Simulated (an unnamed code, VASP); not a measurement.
**Two plane-wave programs on SnO**

```
CELL_PARAMETERS angstrom
3.80200 0.00000 0.00000
0.00000 3.80200 0.00000
0.00000 0.00000 4.83600
ATOMIC_POSITIONS crystal
Sn 0.00000 0.52249 0.24923
Sn 0.50000 0.02249 0.77223
O 0.00000 0.00000 0.00000
O 0.50000 0.50000 0.00000
```

Change from the starting cell: all Sn atoms moved -0.100 Å, as atom 1 towards its neighbour atom 3 (O) at 2.224 Å.

Alike in both runs: task single point; functional PBE; k mesh 12 × 12 × 10; occupations gaussian, width 0.15 eV; no spin polarisation.

```csv
,VASP,unnamed code
version,VASP 6.6.1,unnamed code
potentials or method,"VASP PAW PBE potentials, release 64 (Sn_d, O)","scalar-relativistic, plane waves, PAW"
plane-wave cutoff (eV),520,420
valence electrons in the cell,40,40
```

|  | VASP | unnamed code | unnamed code less VASP |
| --- | --- | --- | --- |
| gap on the k mesh at the Fermi level (eV) | none | none | - |
| pressure (GPa) | 4.8 | 4.6 | -0.23 |
| traceless stress, the component that is largest in VASP (GPa) | -0.96 | -0.98 | -0.022 |
| rms of the force components (eV/Å) | 0.378 | 0.354 | -0.0245 |

Atom by atom the forces differ by 0.036 eV/Å (rms over components). A gap of «none» marks a metal or a gap that the smearing closes.

Run times:

- unnamed code: 51 s of wall time on 1 thread of an Intel Xeon Platinum 8375C (Ice Lake), started by `dft run input.yaml --threads 1 --pin off --max-ram 2560MiB --backend cpu --events-out ev --progress --plain --runs-dir out`.

Each run was timed once on a shared host, so it is rough. A time includes anything else that the run computed. The unnamed code was a development build.
